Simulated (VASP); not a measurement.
# Al7N (P-6m2) in VASP: further runs

The runs below take Al7N through relaxation of cell and atoms, single point, with PBE.

Program: VASP 6.6.1. These are calculated values, not measurements. Logs are shortened: lines on timing, memory, paths and dates and some standing lists are left out, and cuts for length are marked.

### 1 The cell of the first run

The structure is hexagonal, space group P-6m2 (No. 187). Conventional cell: a = 6.103 Å, b = 6.103 Å, c = 4.944 Å, α = 90.00°, β = 90.00°, γ = 120.00°. Al (site symmetry mm2) has 10 Al at 3.04 to 3.05 Å and 2 N at 3.05 Å within 4.0 Å. Within 4.0 Å of Al (site symmetry mm2) lie 2 N at 3.03 Å and 10 Al at 3.03 to 3.07 Å. Within 4.0 Å of Al (site symmetry -6m2) lie 12 Al at 3.04 to 3.05 Å. N (site symmetry -6m2) has 12 Al at 3.03 to 3.05 Å within 4.0 Å.

The cell was generated, and may not be a known phase.

### 2 Relaxation of cell and atoms, PBE

INCAR reads:

```
SYSTEM = Al7N
PREC = Accurate
ENCUT = 600
EDIFF = 1E-7
ISMEAR = 0
SIGMA = 0.2
LREAL = .False.
LASPH = .True.
NELM = 120
ALGO = Normal
ISIF = 3
LWAVE = .False.
LCHARG = .False.
GGA = PE
IBRION = 2
NSW = 36
EDIFFG = -0.08
GGA_COMPAT = .False.
NELMIN = 4
```

KPOINTS reads:

```
Automatic mesh
0
Gamma
  3 3 3
  0 0 0
```

POSCAR reads:

```
Al7N
1.0
    6.1032800000      0.0000000000      0.0000000000
   -3.0516400000      5.2855955200      0.0000000000
    0.0000000000      0.0000000000      4.9443645200
Al N
7 1
Direct
    0.1665937900      0.3331875700      0.5000000000
    0.6668124300      0.8334062100      0.5000000000
    0.1665937900      0.8334062100      0.5000000000
    0.8321114600      0.1678885400      0.0000000000
    0.3357770800      0.1678885400      0.0000000000
    0.8321114600      0.6642229200      0.0000000000
    0.3333333300      0.6666666700      0.0000000000
    0.6666666700      0.3333333300      0.5000000000
```

Potentials or basis: VASP PAW PBE potentials, release 64 (Al, N).

On the command line:

```console
$ cat potpaw_PBE.64/Al/POTCAR potpaw_PBE.64/N/POTCAR > POTCAR
$ mpirun -np 1 vasp_std > vasp.out
```

OUTCAR:

```text
SYSTEM = Al7N
   PREC = Accurate
   ENCUT = 600
   EDIFF = 1E-7
   ISMEAR = 0
   LREAL = .False.
   LASPH = .True.
   NELM = 120
   ISIF = 3
   GGA = PE
   IBRION = 2
   NSW = 36
   EDIFFG = -0.08
   NELMIN = 4

 ion  position               nearest neighbor table
   1  0.167  0.333  0.500-   7 3.04   7 3.04   5 3.04   5 3.04   4 3.04   4 3.04   2 3.05   3 3.05
                             2 3.05   3 3.05
   2  0.667  0.833  0.500-   7 3.04   7 3.04   6 3.04   6 3.04   4 3.04   4 3.04   1 3.05   3 3.05
                             1 3.05   3 3.05
   3  0.167  0.833  0.500-   7 3.04   7 3.04   5 3.04   5 3.04   6 3.04   6 3.04   1 3.05   2 3.05
                             1 3.05   2 3.05
   4  0.832  0.168  0.000-   6 3.03   5 3.03   2 3.04   2 3.04   1 3.04   1 3.04   7 3.05   7 3.05
                             6 3.07   5 3.07
   5  0.336  0.168  0.000-   6 3.03   4 3.03   1 3.04   1 3.04   3 3.04   3 3.04   7 3.05   7 3.05
                             6 3.07   4 3.07
   6  0.832  0.664  0.000-   4 3.03   5 3.03   2 3.04   2 3.04   3 3.04   3 3.04   7 3.05   7 3.05
                             4 3.07   5 3.07
   7  0.333  0.667  0.000-   3 3.04   3 3.04   1 3.04   1 3.04   2 3.04   2 3.04   5 3.05   6 3.05
                             4 3.05   4 3.05   5 3.05   6 3.05
   8  0.667  0.333  0.500-

  LATTYP: Found a hexagonal cell.
 ALAT       =     6.1032800000
 C/A-ratio  =     0.8101159573

  Lattice vectors:

 A1 = (   6.1032800000,   0.0000000000,   0.0000000000)
 A2 = (  -3.0516400000,   5.2855955200,   0.0000000000)
 A3 = (   0.0000000000,   0.0000000000,   4.9443645200)

Analysis of symmetry for initial positions (statically):
=====================================================================
 Subroutine PRICEL returns:
 Original cell was already a primitive cell.

 Routine SETGRP: Setting up the symmetry group for a
 hexagonal supercell.

 Subroutine GETGRP returns: Found 12 space group operations
 (whereof 12 operations were pure point group operations)
 out of a pool of 24 trial point group operations.

The static configuration has the point symmetry D_3h.

Analysis of symmetry for dynamics (positions and initial velocities):
=====================================================================
 Subroutine PRICEL returns:
 Original cell was already a primitive cell.

 Routine SETGRP: Setting up the symmetry group for a
 hexagonal supercell.

 Subroutine GETGRP returns: Found 12 space group operations
 (whereof 12 operations were pure point group operations)
 out of a pool of 24 trial point group operations.

The dynamic configuration has the point symmetry D_3h.

 Subroutine INISYM returns: Found 12 space group operations
 (whereof 12 operations are pure point group operations),
 and found     1 'primitive' translations

----------------------------------------------------------------------------------------
[... 76 lines left out ...]
 SYSTEM =  Al7N
   PREC   = accura    normal or accurate (medium, high low for compatibility)
   ISTART =      0    job   : 0-new  1-cont  2-samecut
   ICHARG =      2    charge: 1-file 2-atom 10-const
   ISPIN  =      1    spin polarized calculation?
   LNONCOLLINEAR =      F non collinear calculations
   LSORBIT =      F    spin-orbit coupling
   LASPH  =      T    aspherical Exc in radial PAW
   ENCUT  =  600.0 eV  44.10 Ry    6.64 a.u.  12.19 12.19  9.88*2*pi/ulx,y,z
   NELM   =    120;   NELMIN=  4; NELMDL= -5     # of ELM steps
   EDIFF  = 0.1E-06   stopping-criterion for ELM
   LREAL  =      F    real-space projection
   EDIFFG = -.8E-01   stopping-criterion for IOM
   NSW    =     36    number of steps for IOM
   IBRION =      2    ionic relax: 0-MD 1-quasi-New 2-CG
   NFREE  =      1    steps in history (QN), initial steepest desc. (CG)
   ISIF   =      3    stress and relaxation
   ISYM   =      2    0-nonsym 1-usesym 2-fastsym
   POTIM  = 0.5000    time-step for ionic-motion
   TEBEG  =    0.0;   TEEND  =   0.0 temperature during run
   PSTRESS=    0.0 pullay stress
   NELECT =      26.0000    total number of electrons
   NUPDOWN=      -1.0000    fix difference up-down
   EMIN   =  10.00;   EMAX   =-10.00  energy-range for DOS
   EFERMI =   0.00;   METHOD = LEGACY
   ISMEAR =     0;   SIGMA  =   0.20  broadening in eV -4-tet -1-fermi 0-gaus
   EFERMI_NEDOS =   21; number of points for ismear=-14 and -15
   IALGO  =     38    algorithm
   IMIX   =      4    mixing-type and parameters
     AMIX     =   0.40;   BMIX     =  1.00
     AMIX_MAG =   1.60;   BMIX_MAG =  1.00
  volume/ion in A,a.u.               =      19.94       134.55
  Fermi-wavevector in a.u.,A,eV,Ry     =   0.894287  1.689957 10.881239  0.799748
  Thomas-Fermi vector in A             =   2.016472
   LORBIT       =      0    0 simple, 1 ext, 2 COOP (PROOUT), +10 PAW based schemes
   GGA     = PE    functional components
   LHFCALC =     F    Hartree Fock is set to
   AEXX    =    0.0000 exact exchange contribution
   IVDW    =     0    specifies the selected vdW correction
   LEPSILON=     F    determine dielectric tensor
   LRPA    =     F    only Hartree local field effects (RPA)
 conjugate gradient relaxation of ions
 non-spin polarized calculation
 Gauss-broadening in eV      SIGMA  =   0.20
  energy-cutoff  :      600.00
  volume of cell :      159.50
 maximum number of plane-waves:      5328
 NGX is ok and might be reduce to    50

--------------------------------------- Ionic step        1  -------------------------------------------

 number of electron      26.0000000 magnetization

 Free energy of the ion-electron system (eV)
  ---------------------------------------------------
  ext. energy  EPLUGINS =         0.00000000
  ---------------------------------------------------
  free energy    TOTEN  =       -29.42674460 eV

  energy without entropy =      -29.30074961  energy(sigma->0) =      -29.36374711

 E-fermi :   5.0923     XC(G=0):  -9.3727

 val. band max:        5.0356581787   @ k =   0.0000   0.0000   0.3333
 cond. band min:       5.0942880983   @ k =   0.3333   0.3333   0.3333
 fundamental gap:      0.0586299196
 Fermi energy:         5.0923319456

 k-point     1 :       0.0000    0.0000    0.0000
  band No.  band energies     occupation
      1      -7.2213      2.00000
      2      -3.6006      2.00000
      3       0.5824      2.00000
      4       0.5824      2.00000
      5       0.7289      2.00000
      6       1.1013      2.00000
[... 450 lines left out ...]
--------------------------------------- Ionic step        9  -------------------------------------------

 number of electron      26.0000000 magnetization

 Free energy of the ion-electron system (eV)
  ---------------------------------------------------
  ext. energy  EPLUGINS =         0.00000000
  ---------------------------------------------------
  free energy    TOTEN  =       -31.06711365 eV

  energy without entropy =      -30.93220120  energy(sigma->0) =      -30.99965742

 E-fermi :   7.5669     XC(G=0): -10.2464

 val. band max:        7.5357548478   @ k =   0.3333   0.3333   0.3333
 cond. band min:       7.6423009064   @ k =   0.3333   0.0000   0.3333
 fundamental gap:      0.1065460586
 Fermi energy:         7.5669495707

 k-point     1 :       0.0000    0.0000    0.0000
  band No.  band energies     occupation
      1      -5.9062      2.00000
      2      -2.2754      2.00000
      3       2.4792      2.00000
      4       2.4792      2.00000
      5       2.4954      2.00000
      6       2.6058      2.00000
[... 150 lines left out ...]
  FREE ENERGIE OF THE ION-ELECTRON SYSTEM (eV)
  ---------------------------------------------------
  free  energy   TOTEN  =       -31.0671136497 eV

  energy  without entropy=      -30.9322011953  energy(sigma->0) =      -30.99965742

 reached required accuracy - stopping structural energy minimisation
```

Run time: 3 min. Hardware: 1 thread of Intel Xeon (Emerald Rapids), shared host; peak memory 0.31 GiB.

Results:

| Property | Result |
| --- | --- |
| Free energy | -31.0671 eV |
| Relaxed volume | 15.64 Å³/atom |
| Relaxed cell | a = 5.537 Å, b = 5.537 Å, c = 4.712 Å, α = 90.00°, β = 90.00°, γ = 120.00° |
| Space group after relaxing (to 0.1 Å) | P-6m2 (No. 187) |
| Energy gained by relaxing | 205.0 meV/atom |
| Ionic steps | 9 |
| Pressure after relaxing | -0.4 GPa |
| Largest force after relaxing | 0.076 eV/Å |
| Band gap on the k mesh | zero (bands 13 and 14 overlap by 2.25 eV) |

Forces in eV/Å, atoms in the order of the input:
```
Al   0.000  0.067  0.000
Al  -0.058 -0.033  0.000
Al   0.058 -0.033  0.000
Al   0.066 -0.038  0.000
Al  -0.066 -0.038  0.000
Al   0.000  0.076  0.000
Al   0.000  0.000  0.000
N    0.000  0.000  0.000
```

Step by step:
```
step  energy change (eV)  largest force (eV/Å)  pressure (GPa)  volume (Å³)
   1              0.0000                0.1717          -11.54       159.50
   2             -1.5604                0.3402           -2.44       128.59
   3             -1.5957                0.3737           -0.14       124.60
   4             -1.5958                0.3792            0.26       123.96
   5             -1.6168                0.2201            0.29       123.84
   6             -1.6297                0.0746            0.42       123.65
   7             -1.6351                0.0868           -0.15       124.61
   8             -1.6362                0.0940           -0.54       125.27
   9             -1.6404                0.0764           -0.44       125.11
```

Final structure:
```
CELL_PARAMETERS angstrom
5.53712 0.00000 0.00000
-2.76856 4.79529 0.00000
0.00000 0.00000 4.71201
ATOMIC_POSITIONS crystal
Al 0.16564 0.33129 0.50000
Al 0.66871 0.83436 0.50000
Al 0.16564 0.83436 0.50000
Al 0.82621 0.17379 0.00000
Al 0.34757 0.17379 0.00000
Al 0.82621 0.65243 0.00000
Al 0.33333 0.66667 0.00000
N 0.66667 0.33333 0.50000
```

Levels at points of the mesh, in eV from the Fermi level:
```
           k point  band 11  band 12  band 13  band 14  band 15  band 16
(0.00, 0.00, 0.00)    -1.35    -0.43    -0.43     0.94     0.94     1.33
```

Caveat: the k points lie up to 0.44 Å⁻¹ apart in the final cell, too coarse for converged energies and pressures of a metal; the volume moved by over 15 % at a fixed basis, so the end points are rough; the relaxation stopped at a loose force limit of 0.08 eV/Å, so its end isn't a converged minimum.

### 3 Single point, PBE

This run uses another cell than the first one, of 15.63 Å³/atom.

INCAR reads:

```
ALGO     = Normal         # electronic algorithm
EDIFF    = 1E-6           # SCF threshold, eV
ENCUT    = 600            # plane-wave cutoff, eV
GGA      = PE             # functional
GGA_COMPAT= False        
ISIF     = 2              # what is computed and relaxed
ISMEAR   = 0              # smearing method
LASPH    = True           # aspherical terms in the spheres
LCHARG   = True           # write CHGCAR
LELF     = True           # ELF
LREAL    = False          # projectors in reciprocal space
LVHAR    = True         
LWAVE    = False          # write WAVECAR
NBANDS   = 23             # bands
NELM     = 120            # most SCF steps
PREC     = Accurate       # precision mode
SIGMA    = 0.2            # smearing width, eV
```

KPOINTS reads:

```
k-points
0
Gamma
  3 3 3
```

POSCAR reads:

```
Al7N
1.0
    5.5598808794      0.0000000000      0.0000000000
   -2.7799404397      4.8149980836      0.0000000000
    0.0000000000      0.0000000000      4.6701705445
Al N
7 1
Direct
    0.1664459826      0.3328919652      0.5000000000
    0.6671080348      0.8335540174      0.5000000000
    0.1664459826      0.8335540174      0.5000000000
    0.8273613939      0.1726386061      0.0000000000
    0.3452772123      0.1726386061      0.0000000000
    0.8273613939      0.6547227877      0.0000000000
    0.3333333333      0.6666666667      0.0000000000
    0.6666666667      0.3333333333      0.5000000000
```

Potentials or basis: VASP PAW PBE potentials, release 64 (Al, N).

On the command line:

```console
$ cat potpaw_PBE.64/Al/POTCAR potpaw_PBE.64/N/POTCAR > POTCAR
$ mpirun -np 1 vasp_std > vasp.out
```

OUTCAR:

```text
EDIFF = 1E-6
   ENCUT = 600
   GGA = PE
   ISIF = 2
   ISMEAR = 0
   LASPH = True
   LREAL = False
   NELM = 120
   PREC = Accurate

 ion  position               nearest neighbor table
   1  0.166  0.333  0.500-   2 2.78   3 2.78   2 2.78   3 2.78   7 2.83   7 2.83   4 2.85   4 2.85
                             5 2.85   5 2.85
   2  0.667  0.834  0.500-   3 2.78   1 2.78   3 2.78   1 2.78   7 2.83   7 2.83   4 2.85   4 2.85
                             6 2.85   6 2.85
   3  0.166  0.834  0.500-   2 2.78   1 2.78   2 2.78   1 2.78   7 2.83   7 2.83   6 2.85   6 2.85
                             5 2.85   5 2.85
   4  0.827  0.173  0.000-   5 2.68   6 2.68   7 2.78   7 2.78   1 2.85   1 2.85   2 2.85   2 2.85
                             5 2.88   6 2.88
   5  0.345  0.173  0.000-   4 2.68   6 2.68   7 2.78   7 2.78   3 2.85   3 2.85   1 2.85   1 2.85
                             4 2.88   6 2.88
   6  0.827  0.655  0.000-   4 2.68   5 2.68   7 2.78   7 2.78   3 2.85   3 2.85   2 2.85   2 2.85
                             4 2.88   5 2.88
   7  0.333  0.667  0.000-   6 2.78   5 2.78   4 2.78   4 2.78   6 2.78   5 2.78   3 2.83   3 2.83
                             2 2.83   2 2.83   1 2.83   1 2.83
[... 189 lines left out ...]
      1      -5.8942      2.00000
      2      -2.2839      2.00000
      3       2.4397      2.00000
      4       2.4618      2.00000
      5       2.4618      2.00000
      6       2.5406      2.00000
[... 145 lines left out ...]
     22      11.7515      0.00000
     23      12.7035      0.00000

------------------------ aborting loop because EDIFF is reached ----------------------------------------

  FORCE on cell =-STRESS in cart. coord.  units (eV):
  Direction    XX          YY          ZZ          XY          YZ          ZX
  --------------------------------------------------------------------------------------
  -------------------------------------------------------------------------------------
  Total       -0.6224684     -0.6224684      0.2583326      0.0000000      0.0000000      0.0000000
  in kB       -7.9768889     -7.9768889      3.3105145      0.0000000      0.0000000      0.0000000
  external PRESSURE =      -4.2144211 kB  Pullay stress =       0.0000000 kB

 VOLUME and BASIS-vectors are now :
 -----------------------------------------------------------------------------
  energy-cutoff  :      600.00
  volume of cell :      125.02
      direct lattice vectors                 reciprocal lattice vectors
     5.559880879  0.000000000  0.000000000     0.179859969  0.103842201  0.000000000
    -2.779940440  4.814998084  0.000000000     0.000000000  0.207684402  0.000000000
     0.000000000  0.000000000  4.670170545     0.000000000  0.000000000  0.214124943

 POSITION                                       TOTAL-FORCE (eV/Angst)
 -----------------------------------------------------------------------------------
      0.00000      1.60287      2.33509         0.000000     -0.026283      0.000000
      1.39181      4.01356      2.33509         0.022762      0.013141     -0.000000
     -1.39181      4.01356      2.33509        -0.022762      0.013141     -0.000000
      4.12011      0.83125      0.00000        -0.036450      0.021044      0.000000
      1.43978      0.83125      0.00000         0.036450      0.021044      0.000000
      2.77994      3.15249      0.00000         0.000000     -0.042089     -0.000000
     -0.00000      3.21000      0.00000         0.000000      0.000000      0.000000
      2.77994      1.60500      2.33509         0.000000      0.000000      0.000000
 -----------------------------------------------------------------------------------
    total drift:                               -0.000000      0.000000      0.000000

  FREE ENERGIE OF THE ION-ELECTRON SYSTEM (eV)
  ---------------------------------------------------
  free  energy   TOTEN  =       -31.0534729653 eV

  energy  without entropy=      -30.9148457166  energy(sigma->0) =      -30.98415934
```

Run time: 28 s. Hardware: 1 thread of Intel Xeon 8481C, shared host; peak memory 0.27 GiB.

What came out:

```
Free energy            : -31.0535 eV
Pressure               : -0.4 GPa
Largest force          : 0.042 eV/Å
Band gap on the k mesh : zero (bands 13 and 14 overlap by 2.29 eV)
```

Forces in eV/Å, atoms in the order of the input:
```
Al   0.000 -0.026  0.000
Al   0.023  0.013  0.000
Al  -0.023  0.013  0.000
Al  -0.036  0.021  0.000
Al   0.036  0.021  0.000
Al   0.000 -0.042  0.000
Al   0.000  0.000  0.000
N    0.000  0.000  0.000
```

Caveat: the k points lie up to 0.45 Å⁻¹ apart, too coarse for converged energies and pressures of a metal.

### 4 Single point, PBE

This run uses another cell than the first one, of 15.45 Å³/atom.

INCAR reads:

```
PREC     = Accurate       # precision mode
ENCUT    = 600            # plane-wave cutoff, eV
EDIFF    = 1E-6           # SCF threshold, eV
ISMEAR   = 0              # smearing method
SIGMA    = 0.2            # smearing width, eV
LREAL    = False          # projectors in reciprocal space
LASPH    = True           # aspherical terms in the spheres
NELM     = 120            # most SCF steps
ALGO     = Normal         # electronic algorithm
ISIF     = 2              # what is computed and relaxed
LWAVE    = False          # write WAVECAR
LCHARG   = False          # write CHGCAR
GGA      = PE             # functional
NBANDS   = 23             # bands
GGA_COMPAT= False
```

KPOINTS reads:

```
Automatic mesh
0
Gamma
  3 3 4
```

POSCAR reads:

```
Al7N
1.0
    5.6323083546      0.0000000000      0.0000000000
   -2.8161541773      4.8777221170      0.0000000000
    0.0000000000      0.0000000000      4.4996377504
Al N
7 1
Direct
    1.0020681936      0.5010340968      0.5000000000
    0.4989659032      0.5010340968      0.5000000000
    0.4989659032     -0.0020681936      0.5000000000
    0.1578089396      0.3156178792      0.0000000000
    0.1578089396      0.8421910604      0.0000000000
    0.6843821208      0.8421910604      0.0000000000
    0.6666666667      0.3333333333      0.0000000000
    0.0000000000      0.0000000000      0.5000000000
```

On the command line:

```console
$ cat potpaw_PBE.64/Al/POTCAR potpaw_PBE.64/N/POTCAR > POTCAR
$ mpirun -np 1 vasp_std > vasp.out
```

Wall time 32 s (1 thread of Intel Xeon 8481C, shared host); peak memory 0.27 GiB.

It converged, with:

```yaml
Free_energy: -31.2805 eV
Pressure: -0.1 GPa
Largest_force: 0.041 eV/Å
Band_gap_on_the_k_mesh: zero (bands 13 and 14 overlap by 3.67 eV)
```

Forces in eV/Å, atoms in the order of the input:
```
Al   0.018  0.010  0.000
Al  -0.018  0.010  0.000
Al   0.000 -0.021  0.000
Al   0.000 -0.041  0.000
Al  -0.035  0.020  0.000
Al   0.035  0.020  0.000
Al   0.000  0.000  0.000
N    0.000  0.000  0.000
```

Stress tensor (GPa, compression positive):
```
 0.02  0.00  0.00
 0.00  0.02  0.00
 0.00  0.00 -0.38
```

Levels at points of the mesh, in eV from the Fermi level:
| k point | band 10 | band 11 | band 12 | band 13 | band 14 | band 15 | band 16 | band 17 |
| --- | --- | --- | --- | --- | --- | --- | --- | --- |
| (0.00, 0.00, 0.00) | -1.64 | -1.33 | -0.33 | -0.33 | 0.89 | 0.89 | 1.36 | 1.83 |
| (0.00, 0.00, 0.50) | -3.14 | -3.07 | -3.07 | -3.05 | -3.05 | 0.93 | 2.08 | 2.08 |

Caveat: the k points lie up to 0.43 Å⁻¹ apart, too coarse for converged energies and pressures of a metal.

[end of part 1 of 2]

The gap in the log of VASP goes by the Fermi energy; the results here count the filled bands.